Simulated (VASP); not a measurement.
# C (C2/m) in VASP: elastic constants with PBE

Aim: the elastic constants of C with PBE.

Everything below comes from runs of VASP 6.6.1. Logs are shortened: lines on timing, memory, paths and dates and some standing lists are left out, and cuts for length are marked.

### 1 The cell of the first run

The structure is monoclinic, space group C2/m (No. 12). Conventional cell: a = 4.255 Å, b = 2.457 Å, c = 3.765 Å, α = 90.00°, β = 111.49°, γ = 90.00°. Within 1.9 Å of C (site symmetry m) lie 3 C at 1.42 Å.

### 2 Elastic constants, PBE

The input, INCAR:

```
SYSTEM = C
PREC = Accurate
ENCUT = 600
EDIFF = 1E-8
ISMEAR = 0
SIGMA = 0.01
LREAL = .FALSE.
LASPH = .TRUE.
NELM = 120
ALGO = Normal
ISIF = 3
LWAVE = .FALSE.
LCHARG = .FALSE.
GGA = PE
IBRION = 6
NFREE = 2
POTIM = 0.015
NSW = 1
GGA_COMPAT = .FALSE.
```

The input, KPOINTS:

```
Automatic mesh
0
G
  10 10 6
  0 0 0
```

The input, POSCAR:

```
C
1.0
    2.1273203072     -1.2282824400      0.0000000000
    2.1273203072      1.2282824400      0.0000000000
   -1.3790696309      0.0000000000      3.5028300786
C
2
Direct
    0.1666444700      0.1666444700      0.9999069600
    0.8333555300      0.8333555300      0.0000930400
```

Potentials or basis: VASP PAW PBE potentials, release 64 (C).

Launch:

```
$ cat potpaw_PBE.64/C/POTCAR > POTCAR
$ mpirun -np 1 vasp_std > vasp.out
```

OUTCAR:

```text
SYSTEM = C
   PREC = Accurate
   ENCUT = 600
   EDIFF = 1E-8
   ISMEAR = 0
   LREAL = .FALSE.
   LASPH = .TRUE.
   NELM = 120
   ISIF = 3
   GGA = PE
   IBRION = 6
   NFREE = 2
   POTIM = 0.015
   NSW = 1

 ion  position               nearest neighbor table
   1  0.167  0.167  1.000-   2 1.42   2 1.42   2 1.42
   2  0.833  0.833  0.000-   1 1.42   1 1.42   1 1.42

  LATTYP: Found a base centered monoclinic cell.
 ALAT       =     4.2546406144
 B/A-ratio  =     0.5773848141
 C/A-ratio  =     0.8848045598
 COS(beta)  =    -0.3663329314

  Lattice vectors:

 A1 = (   2.1273203072,  -1.2282824400,   0.0000000000)
 A2 = (   2.1273203072,   1.2282824400,   0.0000000000)
 A3 = (  -1.3790696309,   0.0000000000,   3.5028300786)

Analysis of symmetry for initial positions (statically):
=====================================================================
 Subroutine PRICEL returns:
 Original cell was already a primitive cell.

 Routine SETGRP: Setting up the symmetry group for a
 base centered monoclinic supercell.

 Subroutine GETGRP returns: Found  4 space group operations
 (whereof  4 operations were pure point group operations)
 out of a pool of  4 trial point group operations.

The static configuration has the point symmetry C_2h.

Analysis of symmetry for dynamics (positions and initial velocities):
=====================================================================
 Subroutine PRICEL returns:
 Original cell was already a primitive cell.

 Routine SETGRP: Setting up the symmetry group for a
 base centered monoclinic supercell.

 Subroutine GETGRP returns: Found  4 space group operations
 (whereof  4 operations were pure point group operations)
 out of a pool of  4 trial point group operations.

The dynamic configuration has the point symmetry C_2h.

 Subroutine INISYM returns: Found  4 space group operations
 (whereof  4 operations are pure point group operations),
 and found     1 'primitive' translations

----------------------------------------------------------------------------------------

                                     Primitive cell

  volume of cell :      18.3054

  direct lattice vectors                    reciprocal lattice vectors
     2.127320307 -1.228282440  0.000000000     0.235037478 -0.407072497  0.092534619
     2.127320307  1.228282440  0.000000000     0.235037478  0.407072497  0.092534619
    -1.379069631  0.000000000  3.502830079     0.000000000  0.000000000  0.285483446

  length of vectors
     2.456454649  2.456454649  3.764525416     0.479075453  0.479075453  0.285483446

  position of ions in fractional coordinates (direct lattice)
     0.166644470  0.166644470  0.999906960
     0.833355530  0.833355530  0.000093040

  ion indices of the primitive-cell ions
   primitive index   ion index
                 1           1
                 2           2

----------------------------------------------------------------------------------------

 KPOINTS: Automatic mesh

Automatic generation of k-mesh.
 Grid dimensions read from file:
 generate k-points for:   10   10    6

 Generating k-lattice:

  Cartesian coordinates                     Fractional coordinates (reciprocal lattice)
     0.023503748 -0.040707250  0.009253462     0.100000000  0.000000000  0.000000000
     0.023503748  0.040707250  0.009253462     0.000000000  0.100000000  0.000000000
[... 114 lines left out ...]
  -------------------------------------------------------------------------------------
  Total        0.5478691      0.5401599      0.2190011      0.0000000      0.0000000     -0.0032848
  in kB       47.9520476     47.2773047     19.1679958      0.0000000      0.0000000     -0.2874974
  external PRESSURE =      38.1324494 kB  Pullay stress =       0.0000000 kB
[... 89 lines left out ...]
  FREE ENERGIE OF THE ION-ELECTRON SYSTEM (eV)
  ---------------------------------------------------
  free  energy   TOTEN  =       -18.4192577681 eV

  energy  without entropy=      -18.4192577681  energy(sigma->0) =      -18.41925777

 E-fermi :   3.6424     XC(G=0):  -9.9425

 val. band max:        3.6018644204   @ k =  -0.3000   0.3000   0.0000
 cond. band min:       5.0414615106   @ k =  -0.3000   0.4000   0.3333
 fundamental gap:      1.4395970901
 Fermi energy:         3.6423859525

 k-point     1 :       0.0000    0.0000    0.0000
  band No.  band energies     occupation
      1     -15.4438      2.00000
      2      -2.6720      2.00000
      3       1.2305      2.00000
      4       1.2339      2.00000
      5       8.0673      0.00000
      6      12.6633      0.00000
      7      12.6650      0.00000
      8      15.7610      0.00000
[... 243 lines left out ...]
 k-point    24 :       0.4000    0.3000    0.0000
  band No.  band energies     occupation
      1     -12.3281      2.00000
      2      -5.7165      2.00000
      3      -2.4061      2.00000
      4       0.1304      2.00000
      5       8.3702      0.00000
      6      12.8462      0.00000
      7      13.6252      0.00000
      8      19.4030      0.00000

 [... further k-points ...]

[... ionic steps 4 to 16 ...]

--------------------------------------- Ionic step       17  -------------------------------------------

 number of electron       8.0000000 magnetization

------------------------ aborting loop because EDIFF is reached ----------------------------------------
[... 67 lines left out ...]
--------------------------------------- Ionic step       19  -------------------------------------------

 number of electron       8.0000000 magnetization

 Free energy of the ion-electron system (eV)
  ---------------------------------------------------
  ext. energy  EPLUGINS =         0.00000000
  ---------------------------------------------------
  free energy    TOTEN  =       -18.43959303 eV

  energy without entropy =      -18.43959303  energy(sigma->0) =      -18.43959303

 E-fermi :   3.9169     XC(G=0): -10.0450

 val. band max:        3.7687879043   @ k =  -0.3000   0.3000   0.0000
 cond. band min:       5.1347262970   @ k =  -0.3000   0.4000   0.3333
 fundamental gap:      1.3659383927
 Fermi energy:         3.9168543203

 k-point     1 :       0.0000    0.0000    0.0000
  band No.  band energies     occupation
      1     -15.3286      2.00000
      2      -2.4777      2.00000
      3       1.3610      2.00000
      4       1.3646      2.00000
      5       8.2847      0.00000
      6      12.7911      0.00000
      7      12.7933      0.00000
      8      15.8795      0.00000
[... 282 lines left out ...]
  FREE ENERGIE OF THE ION-ELECTRON SYSTEM (eV)
  ---------------------------------------------------
  free  energy   TOTEN  =       -18.4395930259 eV

  energy  without entropy=      -18.4395930259  energy(sigma->0) =      -18.43959303

 INTERNAL STRAIN TENSORS FROM STRAINED CELLS
 ============================================

 INTERNAL STRAIN TENSOR FOR ION    1 for displacements in x,y,z  (eV/Angst):
          X           Y           Z          XY          YZ          ZX
  --------------------------------------------------------------------------------
  x   -13.16146    13.12683    -0.00772     0.00005     0.00086     0.08392
  y     0.00000     0.00000     0.00000    13.06661     0.08091     0.00000
  z    -0.02986    -0.03013     0.09730     0.00001     0.00000     0.00357

 INTERNAL STRAIN TENSORS FROM DISPLACED ATOMS
 ============================================

 INTERNAL STRAIN TENSOR FOR ION    1 for displacements in x,y,z  (eV/Angst):
          X           Y           Z          XY          YZ          ZX
  --------------------------------------------------------------------------------
  x   -13.10406    13.07518    -0.00511     0.00000     0.00000     0.08156
  y     0.00000     0.00000     0.00000    13.07586     0.08423     0.00000
  z    -0.02938    -0.03040     0.10175     0.00000     0.00000     0.00130

 INTERNAL STRAIN TENSOR FOR ION    2 for displacements in x,y,z  (eV/Angst):
          X           Y           Z          XY          YZ          ZX
  --------------------------------------------------------------------------------
  x    13.10406   -13.07518     0.00511     0.00000     0.00000    -0.08156
  y     0.00000     0.00000     0.00000   -13.07586    -0.08423     0.00000
  z     0.02938     0.03040    -0.10175     0.00000     0.00000    -0.00130

 Eigenvectors and eigenvalues of the dynamical matrix
 ----------------------------------------------------

   1 f  =   47.682236 THz   299.596327 2PiTHz 1590.508201 cm-1   197.197795 meV
             X         Y         Z           dx          dy          dz
     -0.669929  0.000000  3.502504    -0.707107    0.000000    0.000016
      3.545500  0.000000  0.000326     0.707107   -0.000000   -0.000016
[... 11 lines left out ...]
   4 f  =    0.000000 THz     0.000002 2PiTHz    0.000013 cm-1     0.000002 meV
             X         Y         Z           dx          dy          dz
     -0.669929  0.000000  3.502504    -0.000052    0.097593    0.700340
      3.545500  0.000000  0.000326    -0.000052    0.097593    0.700340

   5 f/i=    0.000000 THz     0.000002 2PiTHz    0.000010 cm-1     0.000001 meV
             X         Y         Z           dx          dy          dz
     -0.669929  0.000000  3.502504     0.707107    0.000552   -0.000024
      3.545500  0.000000  0.000326     0.707107    0.000552   -0.000024

   6 f/i=    0.000000 THz     0.000002 2PiTHz    0.000013 cm-1     0.000002 meV
             X         Y         Z           dx          dy          dz
     -0.669929  0.000000  3.502504     0.000550   -0.700339    0.097593
      3.545500  0.000000  0.000326     0.000550   -0.700339    0.097593

--------------------------------------------------------------------------------------------------------

 ELASTIC MODULI CONTR FROM IONIC RELAXATION (kBar)
 Direction    XX          YY          ZZ          XY          YZ          ZX
 --------------------------------------------------------------------------------
 XX        -269.0224    268.4203     -0.0890      0.0000      0.0000      1.6746
 YY         268.4203   -267.8384      0.1208     -0.0000     -0.0000     -1.6705
 ZZ          -0.0890      0.1208     -0.0545      0.0000      0.0000     -0.0000
 XY           0.0000     -0.0000      0.0000   -267.8729     -1.7256     -0.0000
 YZ           0.0000     -0.0000      0.0000     -1.7256     -0.0111     -0.0000
 ZX           1.6746     -1.6705     -0.0000     -0.0000     -0.0000     -0.0104
 --------------------------------------------------------------------------------

 TOTAL ELASTIC MODULI (kBar)
 Direction    XX          YY          ZZ          XY          YZ          ZX
 --------------------------------------------------------------------------------
 XX       10294.5058   1847.5813    -39.3673      0.0000      0.0000    -11.4328
 YY        1847.5813  10293.5191    -42.7018     -0.0000     -0.0000     12.7265
 ZZ         -39.3673    -42.7018    245.8364      0.0000      0.0000     -3.4251
 XY           0.0000     -0.0000      0.0000   4220.0811     12.6569     -0.0000
 YZ           0.0000     -0.0000      0.0000     12.6569     -8.3123     -0.0000
 ZX         -11.4328     12.7265     -3.4251     -0.0000     -0.0000     23.3568
 --------------------------------------------------------------------------------
```

Run time: 11 min. Hardware: 1 thread of Oxide Virtual Turin-like, shared host; peak memory 0.17 GiB.

What came out:

| Quantity | Value |
| --- | --- |
| Voigt bulk modulus | 275 GPa |
| Highest phonon frequency at Γ | 1591 cm⁻¹ |

Phonon frequencies in cm⁻¹ (negative: imaginary):
```tsv
q point	frequencies
(0.000, 0.000, 0.000)	0 0 0 868 1590 1591
```

Elastic tensor in Voigt notation (GPa, in the Cartesian axes of the cell as first typed):
```
1034  190   -1    0   -1    0
 190 1034   -1    0    1    0
  -1   -1   27    0    0    0
   0    0    0   -1    0    1
  -1    1    0    0    2    0
   0    0    0    1    0  422
```

Clamped-ion elastic tensor (GPa):
```
1061  163   -1    0   -1    0
 163 1061   -1    0    1    0
  -1   -1   27    0    0    0
   0    0    0   -1    0    1
  -1    1    0    0    2    0
   0    0    0    1    0  449
```

Note on the elastic constants: the pressures along x, y and z are 4.8, 4.7 and 1.9 GPa, from OUTCAR's first "in kB" line. By the convention of its IBRION = 6 tables, VASP leaves the pressure out of the nine constants of the upper-left block (C11, C12, …, C33). The slopes of stress against strain, which give the moduli and decide stability, include it. So each of those nine had the mean of the pressures along its two axes added, and the others, such as C44, are unchanged. For a stress that isn't hydrostatic this is approximate, and the constants may still be off by about 2.9 GPa. That makes C11 1034 GPa in place of 1029, and the Voigt bulk modulus 275 GPa in place of 271. The table in the OUTCAR excerpt is as VASP printed it.

Caveat: the cell is under stress, which shifts elastic constants; the elastic tensor has a negative eigenvalue, so either the cell is unstable as it stands or the mesh is too thin; this functional lacks dispersion, which binds layers or chains, so the pressure and a relaxed spacing across them are unreliable.
